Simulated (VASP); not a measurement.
# Be6S (P31m) in VASP: relaxation of cell and atoms with PBE

Aim: the relaxation of cell and atoms of Be6S with PBE.

Everything below comes from runs of VASP 6.6.1. Logs are shortened: lines on timing, memory, paths and dates and some standing lists are left out, and cuts for length are marked.

## 1. The cell of the first run

The structure is trigonal, space group P31m (No. 157). Conventional cell: a = 3.930 Å, b = 3.930 Å, c = 5.902 Å, α = 90.00°, β = 90.00°, γ = 120.00°. Be (site symmetry 3m) has 1 S at 2.29 Å and 9 Be at 2.31 to 2.59 Å within 3.0 Å. Be (site symmetry m) has 1 S at 2.05 Å and 9 Be at 2.12 to 2.59 Å within 2.7 Å. Be (site symmetry 3) has 9 Be at 2.12 to 2.31 Å within 2.8 Å. S (site symmetry 3m) has 4 Be at 2.05 to 2.29 Å within 2.7 Å.

## 2. Relaxation of cell and atoms, PBE

Contents of INCAR:

```
PREC = Accurate
ENCUT = 600
EDIFF = 1E-6
ISMEAR = 0
SIGMA = 0.1
LREAL = F
LASPH = T
NELM = 80
ALGO = Normal
ISIF = 3
LWAVE = F
LCHARG = F
GGA = PE
IBRION = 2
NSW = 100
EDIFFG = -0.01
```

Contents of KPOINTS:

```
regular mesh
0
Gamma
  12 12 6
```

Contents of POSCAR:

```
Be6S
1.0
    3.9295590801      0.0000000000      0.0000000000
   -1.9647795401      3.4030979890      0.0000000000
    0.0000000000      0.0000000000      5.9024055282
Be S
6 1
Direct
    0.0000000000      0.0000000000      0.6595453931
    0.6353918222      0.6353918222      0.2949549482
    0.0000000000      0.3646081778      0.2949549482
    0.3646081778      0.0000000000      0.2949549482
    0.6666666667      0.3333333333      0.5842413792
    0.3333333333      0.6666666667      0.5842413792
    0.0000000000      0.0000000000      0.0471070039
```

Potentials or basis: VASP PAW PBE potentials, release 64 (Be, S).

Command:

```sh
$ cat potpaw_PBE.64/Be/POTCAR potpaw_PBE.64/S/POTCAR > POTCAR
$ mpirun -np 1 vasp_std > vasp.out
```

OUTCAR:

```text
PREC = Accurate
   ENCUT = 600
   EDIFF = 1E-6
   ISMEAR = 0
   LREAL = F
   LASPH = T
   NELM = 80
   ISIF = 3
   GGA = PE
   IBRION = 2
   NSW = 100
   EDIFFG = -0.01

 ion  position               nearest neighbor table
   1  0.000  0.000  0.660-   7 2.29   6 2.31   5 2.31   6 2.31   5 2.31   5 2.31   6 2.31
   2  0.635  0.635  0.295-   7 2.05   5 2.12   6 2.12   4 2.17   3 2.17   4 2.17   3 2.17
   3  0.000  0.365  0.295-   7 2.05   5 2.12   6 2.12   4 2.17   4 2.17   2 2.17   2 2.17
   4  0.365  0.000  0.295-   7 2.05   6 2.12   5 2.12   3 2.17   3 2.17   2 2.17   2 2.17
   5  0.667  0.333  0.584-   3 2.12   4 2.12   2 2.12   6 2.27   6 2.27   6 2.27   1 2.31   1 2.31
                             1 2.31
   6  0.333  0.667  0.584-   4 2.12   3 2.12   2 2.12   5 2.27   5 2.27   5 2.27   1 2.31   1 2.31
                             1 2.31
   7  0.000  0.000  0.047-   2 2.05   3 2.05   4 2.05   1 2.29

  LATTYP: Found a hexagonal cell.
 ALAT       =     3.9295590801
 C/A-ratio  =     1.5020528787

  Lattice vectors:

 A1 = (   3.9295590801,   0.0000000000,   0.0000000000)
 A2 = (  -1.9647795401,   3.4030979890,   0.0000000000)
 A3 = (   0.0000000000,   0.0000000000,   5.9024055282)

Analysis of symmetry for initial positions (statically):
=====================================================================
 Subroutine PRICEL returns:
 Original cell was already a primitive cell.

 Routine SETGRP: Setting up the symmetry group for a
 hexagonal supercell.

 Subroutine GETGRP returns: Found  6 space group operations
 (whereof  6 operations were pure point group operations)
 out of a pool of 24 trial point group operations.

The static configuration has the point symmetry C_3v.

Analysis of symmetry for dynamics (positions and initial velocities):
=====================================================================
 Subroutine PRICEL returns:
 Original cell was already a primitive cell.

 Routine SETGRP: Setting up the symmetry group for a
 hexagonal supercell.

 Subroutine GETGRP returns: Found  6 space group operations
 (whereof  6 operations were pure point group operations)
 out of a pool of 24 trial point group operations.

The dynamic configuration has the point symmetry C_3v.

 Subroutine INISYM returns: Found  6 space group operations
 (whereof  6 operations are pure point group operations),
 and found     1 'primitive' translations

----------------------------------------------------------------------------------------

                                     Primitive cell

[... 116 lines left out ...]
   EFERMI_NEDOS =   21; number of points for ismear=-14 and -15
   IALGO  =     38    algorithm
   IMIX   =      4    mixing-type and parameters
     AMIX     =   0.40;   BMIX     =  1.00
     AMIX_MAG =   1.60;   BMIX_MAG =  1.00
  volume/ion in A,a.u.               =      11.28        76.09
  Fermi-wavevector in a.u.,A,eV,Ry     =   1.000192  1.890088 13.611042  1.000383
  Thomas-Fermi vector in A             =   2.132532
   LORBIT       =      0    0 simple, 1 ext, 2 COOP (PROOUT), +10 PAW based schemes
   GGA     = PE    functional components
   LHFCALC =     F    Hartree Fock is set to
   AEXX    =    0.0000 exact exchange contribution
   IVDW    =     0    specifies the selected vdW correction
   LEPSILON=     F    determine dielectric tensor
   LRPA    =     F    only Hartree local field effects (RPA)
 conjugate gradient relaxation of ions
 non-spin polarized calculation
 Gauss-broadening in eV      SIGMA  =   0.10
  energy-cutoff  :      600.00
  volume of cell :       78.93
 maximum number of plane-waves:      2660
   NGX = 15   NGY = 15   NGZ = 23

--------------------------------------- Ionic step        1  -------------------------------------------

 number of electron      17.9999999 magnetization

 Free energy of the ion-electron system (eV)
  ---------------------------------------------------
  ext. energy  EPLUGINS =         0.00000000
  ---------------------------------------------------
  free energy    TOTEN  =       -26.04147899 eV

  energy without entropy =      -26.03934563  energy(sigma->0) =      -26.04041231

------------------------ aborting loop because EDIFF is reached ----------------------------------------

  FORCE on cell =-STRESS in cart. coord.  units (eV):
  Direction    XX          YY          ZZ          XY          YZ          ZX
  --------------------------------------------------------------------------------------
  -------------------------------------------------------------------------------------
  Total        0.1044280      0.1044280     -0.2252247     -0.0000000     -0.0000000      0.0000000
  in kB        2.1197274      2.1197274     -4.5717164     -0.0000000     -0.0000000      0.0000000
  external PRESSURE =      -0.1107538 kB  Pullay stress =       0.0000000 kB
[... 192 lines left out ...]
--------------------------------------- Ionic step        6  -------------------------------------------

 number of electron      17.9999999 magnetization

 Free energy of the ion-electron system (eV)
  ---------------------------------------------------
  ext. energy  EPLUGINS =         0.00000000
  ---------------------------------------------------
  free energy    TOTEN  =       -26.04294202 eV

  energy without entropy =      -26.04093408  energy(sigma->0) =      -26.04193805

 E-fermi :   4.8980     XC(G=0):  -9.6251

 val. band max:        4.8811261923   @ k =   0.0833   0.0000   0.0000
 cond. band min:       4.9722314625   @ k =   0.0000   0.0000   0.1667
 fundamental gap:      0.0911052701
 Fermi energy:         4.8980117930

 k-point     1 :       0.0000    0.0000    0.0000
  band No.  band energies     occupation
      1      -9.7641      2.00000
      2      -3.8461      2.00000
      3      -1.9835      2.00000
      4       1.1022      2.00000
      5       1.1022      2.00000
      6       3.1469      2.00000
      7       3.9596      2.00000
      8       4.7152      1.99028
      9       5.0095      0.11482
     10       5.0095      0.11482
     11       5.8546      0.00000
     12       5.8546      0.00000
     13       8.0572      0.00000
[... 354 lines left out ...]
  band No.  band energies     occupation
      1      -9.4082      2.00000
      2      -3.2378      2.00000
      3      -1.6092      2.00000
      4      -0.6882      2.00000
      5       0.3128      2.00000
      6       1.0154      2.00000
      7       2.4469      2.00000
      8       3.1916      2.00000
      9       3.3927      2.00000
     10       6.1683      0.00000
     11       7.9301      0.00000
     12       8.2524      0.00000
     13       8.7932      0.00000

 [... further k-points ...]
[... 5 lines left out ...]
  --------------------------------------------------------------------------------------
  -------------------------------------------------------------------------------------
  Total       -0.0152023     -0.0152023      0.0114217      0.0000000     -0.0000000      0.0000000
  in kB       -0.3093698     -0.3093698      0.2324347      0.0000000     -0.0000000      0.0000000
  external PRESSURE =      -0.1287683 kB  Pullay stress =       0.0000000 kB
[... 22 lines left out ...]
  FREE ENERGIE OF THE ION-ELECTRON SYSTEM (eV)
  ---------------------------------------------------
  free  energy   TOTEN  =       -26.0429420201 eV

  energy  without entropy=      -26.0409340786  energy(sigma->0) =      -26.04193805

 reached required accuracy - stopping structural energy minimisation
```

Run time: 3.5 min. Hardware: 1 thread of Intel Xeon 6975P-C (Granite Rapids), shared host; peak memory 0.29 GiB.

What came out:

```
Free energy                           : -26.0429 eV
Relaxed volume                        : 11.25 Å³/atom
Relaxed cell                          : a = 3.936 Å, b = 3.936 Å, c = 5.867 Å, α = 90.00°, β = 90.00°, γ = 120.00°
Space group after relaxing (to 0.1 Å) : P31m (No. 157)
Energy gained by relaxing             : 0.2 meV/atom
Ionic steps                           : 6
Pressure after relaxing               : 0.0 GPa
Largest force after relaxing          : 0.007 eV/Å
Band gap on the k mesh                : zero (bands 9 and 10 overlap by 0.19 eV)
```

Forces on the atoms (eV/Å):
```
Be   0.000  0.000  0.004
Be  -0.003 -0.005 -0.002
Be  -0.003  0.005 -0.002
Be   0.006  0.000 -0.002
Be   0.000  0.000  0.005
Be   0.000  0.000  0.005
S    0.000  0.000 -0.007
```

The path:
```
step  energy change (eV)  largest force (eV/Å)  pressure (GPa)  volume (Å³)
   1              0.0000                0.0663           -0.01        78.93
   2             -0.0007                0.0299           -0.07        78.92
   3             -0.0010                0.0355           -0.14        78.91
   4             -0.0014                0.0240            0.00        78.77
   5             -0.0014                0.0235            0.04        78.73
   6             -0.0015                0.0074           -0.01        78.73
```

Final structure:
```yaml
crystal:
  lattice:
    - [3.93646, 0.00000, 0.00000]
    - [-1.96823, 3.40907, 0.00000]
    - [0.00000, 0.00000, 5.86677]
  atoms:
    - { symbol: Be, position: [0.00000, 0.00000, 0.65828] }
    - { symbol: Be, position: [0.63489, 0.63489, 0.29510] }
    - { symbol: Be, position: [0.00000, 0.36511, 0.29510] }
    - { symbol: Be, position: [0.36511, 0.00000, 0.29510] }
    - { symbol: Be, position: [0.66667, 0.33333, 0.58535] }
    - { symbol: Be, position: [0.33333, 0.66667, 0.58535] }
    - { symbol: S, position: [0.00000, 0.00000, 0.04572] }
```

Caveat: semilocal functionals underestimate gaps, and a narrow one can read as zero.

The gap in the log of VASP goes by the Fermi energy; the results here count the filled bands.